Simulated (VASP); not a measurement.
# Al5Ni3Pd2 in VASP: further runs

The runs below take Al5Ni3Pd2 through single point, with PBE.

Everything below comes from runs of VASP 6.6.1. Logs are shortened: lines on timing, memory, paths and dates and some standing lists are left out, and cuts for length are marked.

## 1. The cell of the first run

It takes space group P4/mmm (No. 123, tetragonal). Conventional cell: a = 3.022 Å, b = 3.022 Å, c = 15.108 Å, α = 90.00°, β = 90.00°, γ = 90.00°. Al (site symmetry 4mm) has 4 Ni at 2.62 Å and 4 Pd at 2.62 Å and 6 Al at 3.02 Å within 3.5 Å. Within 3.5 Å of Al (site symmetry 4/mmm) lie 8 Pd at 2.62 Å and 6 Al at 3.02 Å. Within 3.5 Å of Al (site symmetry 4mm) lie 8 Ni at 2.62 Å and 6 Al at 3.02 Å. Ni (site symmetry 4mm) has 8 Al at 2.62 Å and 5 Ni at 3.02 Å and 1 Pd at 3.02 Å within 3.5 Å. Ni (site symmetry 4/mmm) has 8 Al at 2.62 Å and 6 Ni at 3.02 Å within 3.5 Å. Pd (site symmetry 4mm) has 8 Al at 2.62 Å and 5 Pd at 3.02 Å and 1 Ni at 3.02 Å within 3.5 Å.

## 2. Single point, PBE, collinear spin, ferrimagnetic start

Contents of INCAR:

```
SYSTEM = Al5Ni3Pd2
PREC = Accurate
ENCUT = 600
EDIFF = 1E-6
ISMEAR = 0
SIGMA = 0.1
LREAL = .False.
LASPH = .True.
NELM = 200
ALGO = Normal
ISIF = 2
LWAVE = .False.
LCHARG = .False.
ISPIN = 2
MAGMOM = 0 0 0 0 0 -2 2 -2 0 0
LORBIT = 11
LMAXMIX = 4
GGA = PE
NBANDS = 48
GGA_COMPAT = .False.
```

Contents of KPOINTS:

```
Automatic mesh
0
Gamma
  6 6 1
  0 0 0
```

Contents of POSCAR:

```
Al5Ni3Pd2
1.0
    3.0216008800      0.0000000000      0.0000000000
    0.0000000000      3.0216008800      0.0000000000
    0.0000000000      0.0000000000     15.1080044200
Al Ni Pd
5 3 2
Direct
    0.5000000000      0.5000000000      0.8000000000
    0.5000000000      0.5000000000      0.0000000000
    0.5000000000      0.5000000000      0.2000000000
    0.5000000000      0.5000000000      0.4000000000
    0.5000000000      0.5000000000      0.6000000000
    0.0000000000      0.0000000000      0.7000000000
    0.0000000000      0.0000000000      0.3000000000
    0.0000000000      0.0000000000      0.5000000000
    0.0000000000      0.0000000000      0.9000000000
    0.0000000000      0.0000000000      0.1000000000
```

Potentials or basis: VASP PAW PBE potentials, release 64 (Al, Ni, Pd).

Started as:

```console
$ cat potpaw_PBE.64/Al/POTCAR potpaw_PBE.64/Ni/POTCAR potpaw_PBE.64/Pd/POTCAR > POTCAR
$ mpirun -np 1 vasp_std > vasp.out
```

OUTCAR:

```text
SYSTEM = Al5Ni3Pd2
   PREC = Accurate
   ENCUT = 600
   EDIFF = 1E-6
   ISMEAR = 0
   LREAL = .False.
   LASPH = .True.
   NELM = 200
   ISIF = 2
   ISPIN = 2
   LORBIT = 11
   GGA = PE

 ion  position               nearest neighbor table
   1  0.500  0.500  0.800-   6 2.62   6 2.62   6 2.62   6 2.62   9 2.62   9 2.62   9 2.62   9 2.62
                             5 3.02   2 3.02
   2  0.500  0.500  0.000-   9 2.62  10 2.62   9 2.62  10 2.62   9 2.62  10 2.62   9 2.62  10 2.62
                             1 3.02   3 3.02
   3  0.500  0.500  0.200-   7 2.62   7 2.62   7 2.62   7 2.62  10 2.62  10 2.62  10 2.62  10 2.62
                             4 3.02   2 3.02
   4  0.500  0.500  0.400-   7 2.62   8 2.62   7 2.62   8 2.62   7 2.62   8 2.62   7 2.62   8 2.62
                             3 3.02   5 3.02
   5  0.500  0.500  0.600-   6 2.62   8 2.62   6 2.62   8 2.62   6 2.62   8 2.62   6 2.62   8 2.62
                             1 3.02   4 3.02
   6  0.000  0.000  0.700-   1 2.62   1 2.62   1 2.62   1 2.62   5 2.62   5 2.62   5 2.62   5 2.62
                             9 3.02   8 3.02
   7  0.000  0.000  0.300-   3 2.62   3 2.62   3 2.62   3 2.62   4 2.62   4 2.62   4 2.62   4 2.62
                            10 3.02   8 3.02
   8  0.000  0.000  0.500-   4 2.62   5 2.62   4 2.62   5 2.62   4 2.62   5 2.62   4 2.62   5 2.62
                             6 3.02   7 3.02
   9  0.000  0.000  0.900-   1 2.62   2 2.62   1 2.62   2 2.62   1 2.62   2 2.62   1 2.62   2 2.62
                             6 3.02  10 3.02
  10  0.000  0.000  0.100-   2 2.62   3 2.62   2 2.62   3 2.62   2 2.62   3 2.62   2 2.62   3 2.62
                             7 3.02   9 3.02

  LATTYP: Found a simple tetragonal cell.
 ALAT       =     3.0216008800
 C/A-ratio  =     5.0000000066

  Lattice vectors:

 A1 = (   3.0216008800,   0.0000000000,   0.0000000000)
 A2 = (   0.0000000000,   3.0216008800,   0.0000000000)
 A3 = (   0.0000000000,   0.0000000000,  15.1080044200)

Analysis of symmetry for initial positions (statically):
=====================================================================
 Subroutine PRICEL returns:
 Original cell was already a primitive cell.

 Routine SETGRP: Setting up the symmetry group for a
 simple tetragonal supercell.

 Subroutine GETGRP returns: Found 16 space group operations
 (whereof 16 operations were pure point group operations)
 out of a pool of 16 trial point group operations.

The static configuration has the point symmetry D_4h.

Analysis of symmetry for dynamics (positions and initial velocities):
=====================================================================
 Subroutine PRICEL returns:
 Original cell was already a primitive cell.
[... 177 lines left out ...]
 fundamental gap:      0.0332123744
 Fermi energy:         9.3814699238

 spin component 1

 k-point     1 :       0.0000    0.0000    0.0000
  band No.  band energies     occupation
      1      -1.1512      1.00000
      2      -0.3302      1.00000
      3      -0.3130      1.00000
      4       1.4833      1.00000
      5       1.6119      1.00000
      6       3.7035      1.00000
[... 459 lines left out ...]
     43      11.6650      0.00000
     44      11.8299      0.00000
 Fermi energy:         9.3814699238

 spin component 2

 k-point     1 :       0.0000    0.0000    0.0000
  band No.  band energies     occupation
      1      -1.1510      1.00000
      2      -0.3301      1.00000
      3      -0.3129      1.00000
      4       1.4834      1.00000
      5       1.6120      1.00000
      6       3.7036      1.00000
[... 459 lines left out ...]
     43      11.6654      0.00000
     44      11.8300      0.00000
 [bands above 44 left out]

------------------------ aborting loop because EDIFF is reached ----------------------------------------

  FORCE on cell =-STRESS in cart. coord.  units (eV):
  Direction    XX          YY          ZZ          XY          YZ          ZX
  --------------------------------------------------------------------------------------
  -------------------------------------------------------------------------------------
  Total       -5.5354192     -5.5354192     -2.9764300      0.0000000      0.0000000      0.0000000
  in kB      -64.2953851    -64.2953851    -34.5720354      0.0000000      0.0000000      0.0000000
  external PRESSURE =     -54.3876019 kB  Pullay stress =       0.0000000 kB

 VOLUME and BASIS-vectors are now :
 -----------------------------------------------------------------------------
  energy-cutoff  :      600.00
  volume of cell :      137.94
      direct lattice vectors                 reciprocal lattice vectors
     3.021600880  0.000000000  0.000000000     0.330950393  0.000000000  0.000000000
     0.000000000  3.021600880  0.000000000     0.000000000  0.330950393  0.000000000
     0.000000000  0.000000000 15.108004420     0.000000000  0.000000000  0.066190079

 POSITION                                       TOTAL-FORCE (eV/Angst)
 -----------------------------------------------------------------------------------
      1.51080      1.51080     12.08640         0.000000     -0.000000     -1.179518
      1.51080      1.51080      0.00000         0.000000      0.000000     -0.000007
      1.51080      1.51080      3.02160         0.000000      0.000000      1.179590
      1.51080      1.51080      6.04320         0.000000     -0.000000     -0.003040
      1.51080      1.51080      9.06480         0.000000      0.000000      0.002947
      0.00000      0.00000     10.57560         0.000000      0.000000     -0.098189
      0.00000      0.00000      4.53240         0.000000     -0.000000      0.098251
      0.00000      0.00000      7.55400         0.000000     -0.000000     -0.000031
      0.00000      0.00000     13.59720         0.000000     -0.000000     -0.145861
      0.00000      0.00000      1.51080        -0.000000     -0.000000      0.145859
 -----------------------------------------------------------------------------------
    total drift:                                0.000000      0.000000      0.000049

  FREE ENERGIE OF THE ION-ELECTRON SYSTEM (eV)
  ---------------------------------------------------
  free  energy   TOTEN  =       -52.2637183499 eV

  energy  without entropy=      -52.2070306911  energy(sigma->0) =      -52.23537452

 total charge

# of ion       s       p       d       tot
------------------------------------------
    1        0.374   0.376   0.000   0.750
    2        0.372   0.391   0.000   0.764
    3        0.374   0.376   0.000   0.750
    4        0.375   0.359   0.000   0.734
    5        0.375   0.359   0.000   0.734
    6        0.424   0.405   8.422   9.252
    7        0.424   0.405   8.422   9.252
    8        0.424   0.402   8.419   9.244
    9        0.529   0.619   8.630   9.778
   10        0.529   0.619   8.630   9.778
--------------------------------------------------
tot          4.200   4.312  42.522  51.034

 magnetization (x)

# of ion       s       p       d       tot
------------------------------------------
    1        0.000   0.000   0.000   0.000
    2        0.000   0.000   0.000   0.000
    3        0.000   0.000   0.000   0.000
    4       -0.000   0.000   0.000   0.000
    5        0.000   0.000   0.000   0.000
    6        0.000   0.000   0.000   0.000
    7        0.000   0.000   0.000   0.000
    8        0.000   0.000   0.000   0.001
    9        0.000   0.000   0.000   0.000
   10        0.000   0.000   0.000   0.000
--------------------------------------------------
tot          0.000   0.000   0.001   0.002
```

OSZICAR:

```text
N       E                     dE             d eps       ncg     rms          rms(c)
DAV:   1     0.456450878375E+03    0.45645E+03   -0.29223E+04  1920   0.156E+03
DAV:   2    -0.162929847952E+02   -0.47274E+03   -0.43779E+03  1920   0.346E+02
DAV:   3    -0.556629942228E+02   -0.39370E+02   -0.36181E+02  2240   0.108E+02
[... 20 lines left out ...]
DAV:  24    -0.522636938018E+02   -0.10665E-03   -0.13078E-04  2800   0.105E-01    0.646E-02
DAV:  25    -0.522637612706E+02   -0.67469E-04   -0.77763E-05  2672   0.782E-02    0.838E-02
DAV:  26    -0.522637542066E+02    0.70640E-05   -0.21391E-05  2568   0.446E-02    0.708E-02
DAV:  27    -0.522637207132E+02    0.33493E-04   -0.56835E-05  2792   0.790E-02    0.201E-02
DAV:  28    -0.522637183952E+02    0.23181E-05   -0.12119E-05  2872   0.270E-02    0.481E-03
DAV:  29    -0.522637183499E+02    0.45276E-07   -0.10422E-06  1240   0.962E-03
   1 F= -.52263718E+02 E0= -.52235375E+02  d E =-.566877E-01  mag=    -0.0000
```

Run time: 9.8 min. Hardware: 1 thread of Oxide Virtual Turin-like, shared host; peak memory 0.35 GiB.

Results:

* Free energy: -52.2637 eV
* Pressure: -5.4 GPa
* Largest force: 1.180 eV/Å
* Net moment: 0.00 μB per cell
* Valence electrons inside the program's atomic spheres: Al 0.75, 0.76, 0.73 (each value once); Ni 9.25, 9.24 (each value once); Pd 9.78

Forces in eV/Å, atoms in the order of the input:
```
Al   0.000  0.000 -1.180
Al   0.000  0.000  0.000
Al   0.000  0.000  1.180
Al   0.000  0.000 -0.003
Al   0.000  0.000  0.003
Ni   0.000  0.000 -0.098
Ni   0.000  0.000  0.098
Ni   0.000  0.000  0.000
Pd   0.000  0.000 -0.146
Pd   0.000  0.000  0.146
```

Caveat: the k points lie up to 0.42 Å⁻¹ apart; the moments typed at the start vanished in this run; forces of over 1 eV/Å act on the atoms, so gaps and moduli don't describe the material at rest.

## 3. Single point, PBE

This run uses another cell than the first one, of 13.10 Å³/atom.

Contents of INCAR:

```
SYSTEM = Al5Ni3Pd2
ALGO = Normal
EDIFF = 1E-6
ENCUT = 600
GGA = PE
GGA_COMPAT = .FALSE.
ISIF = 2
ISMEAR = 0
LASPH = .TRUE.
LCHARG = .FALSE.
LREAL = .FALSE.
LWAVE = .FALSE.
NBANDS = 44
NELM = 120
PREC = Accurate
SIGMA = 0.2
```

Contents of KPOINTS:

```
k-points
0
G
  8 8 2
  0 0 0
```

Contents of POSCAR:

```
Al5Ni3Pd2
1.0
    2.9605228999      0.0000470666      0.0001494681
    0.0000467780      2.9606601582      0.0000735317
   -0.0012012592     -0.0004915042     14.9475030535
Al Ni Pd
5 3 2
Direct
    0.4999875965      0.4999982670      0.7816479864
    0.4999827786      0.5000058432      0.0000001279
    0.4999924343      0.5000032982      0.2183525134
    0.5000105058      0.5000107212      0.4058903703
    0.4999968430      0.4999944701      0.5941112023
   -0.0000090007     -0.0000070474      0.6876736386
    0.0000025377      0.0000076394      0.3123263779
    0.0000112917      0.0000047641      0.5000005221
    0.0000185367      0.0000020329      0.8908345197
    0.0000064764     -0.0000199887      0.1091627413
```

Potentials or basis: VASP PAW PBE potentials, release 64 (Al, Ni, Pd).

Started as:

```console
$ cat potpaw_PBE.64/Al/POTCAR potpaw_PBE.64/Ni/POTCAR potpaw_PBE.64/Pd/POTCAR > POTCAR
$ mpirun -np 1 vasp_std > vasp.out
```

OUTCAR:

```text
SYSTEM = Al5Ni3Pd2
   EDIFF = 1E-6
   ENCUT = 600
   GGA = PE
   ISIF = 2
   ISMEAR = 0
   LASPH = .TRUE.
   LREAL = .FALSE.
   NELM = 120
   PREC = Accurate

 ion  position               nearest neighbor table
   1  0.500  0.500  0.782-   6 2.52   6 2.52   6 2.52   6 2.52   9 2.65   9 2.65   9 2.65   9 2.65
                             5 2.80   2 3.26
   2  0.500  0.500  0.000-  10 2.65   9 2.65   9 2.65  10 2.65  10 2.65  10 2.65   9 2.65   9 2.65
[... 1364 lines left out ...]
  in kB       -0.8177620     -0.8463289     -0.9699929     -0.0316704      0.0081822      0.0308041
  external PRESSURE =      -0.8780279 kB  Pullay stress =       0.0000000 kB

 VOLUME and BASIS-vectors are now :
 -----------------------------------------------------------------------------
  energy-cutoff  :      600.00
  volume of cell :      131.02
      direct lattice vectors                 reciprocal lattice vectors
     2.960522900  0.000047067  0.000149468     0.337778166 -0.000005338  0.000027145
     0.000046778  2.960660158  0.000073532    -0.000005370  0.337762508  0.000011106
    -0.001201259 -0.000491504 14.947503054    -0.000003378 -0.000001662  0.066900806

 POSITION                                       TOTAL-FORCE (eV/Angst)
 -----------------------------------------------------------------------------------
      1.47931      1.47996     11.68380         0.000228     -0.000016      0.000101
      1.48023      1.48037      0.00011         0.000359     -0.000181     -0.000108
      1.48000      1.48026      3.26394         0.000166     -0.000097     -0.000205
      1.47983      1.48019      6.06716        -0.000081     -0.000095     -0.001607
      1.47956      1.48005      8.88059         0.000069      0.000083      0.001505
      2.95972      2.96035     10.27923         0.000031      0.000062      0.002564
     -0.00037     -0.00013      4.66850        -0.000032     -0.000009     -0.002490
     -0.00057     -0.00023      7.47376        -0.000130     -0.000040      0.000009
     -0.00102     -0.00043     13.31575        -0.000373      0.000018      0.000296
     -0.00007      2.96055      1.63178        -0.000236      0.000276     -0.000063
 -----------------------------------------------------------------------------------
    total drift:                               -0.000003      0.000003      0.000002

  FREE ENERGIE OF THE ION-ELECTRON SYSTEM (eV)
  ---------------------------------------------------
  free  energy   TOTEN  =       -52.9430200290 eV

  energy  without entropy=      -52.8748130640  energy(sigma->0) =      -52.90891655
```

stdout:

```text
POSCAR found type information on POSCAR AlNiPd
 POSCAR found :  3 types and      10 ions
 scaLAPACK will be used
 LDA part: xc-table for (Slater+PW92), standard interpolation
 POSCAR, INCAR and KPOINTS ok, starting setup
 FFT: planning ... GRIDC
 FFT: planning ... GRID_SOFT
 FFT: planning ... GRID
 WAVECAR not read
 entering main loop
```

Run time: 21 min. Hardware: 1 thread of Oxide Virtual Turin-like, shared host; peak memory 0.49 GiB.

Results:

- Free energy: -52.9430 eV
- Pressure: -0.1 GPa
- Band gap on the k mesh: zero (an odd number of electrons rules out a gap without spin polarisation)

Forces on the atoms (eV/Å):
```
Al   0.000  0.000  0.000
Al   0.000  0.000  0.000
Al   0.000  0.000  0.000
Al   0.000  0.000 -0.002
Al   0.000  0.000  0.002
Ni   0.000  0.000  0.003
Ni   0.000  0.000 -0.002
Ni   0.000  0.000  0.000
Pd   0.000  0.000  0.000
Pd   0.000  0.000  0.000
```

Spin polarisation is off, so any magnetic state and its effect on volume and gap are missing.

The gap in the log of VASP goes by the Fermi energy; the results here count the filled bands.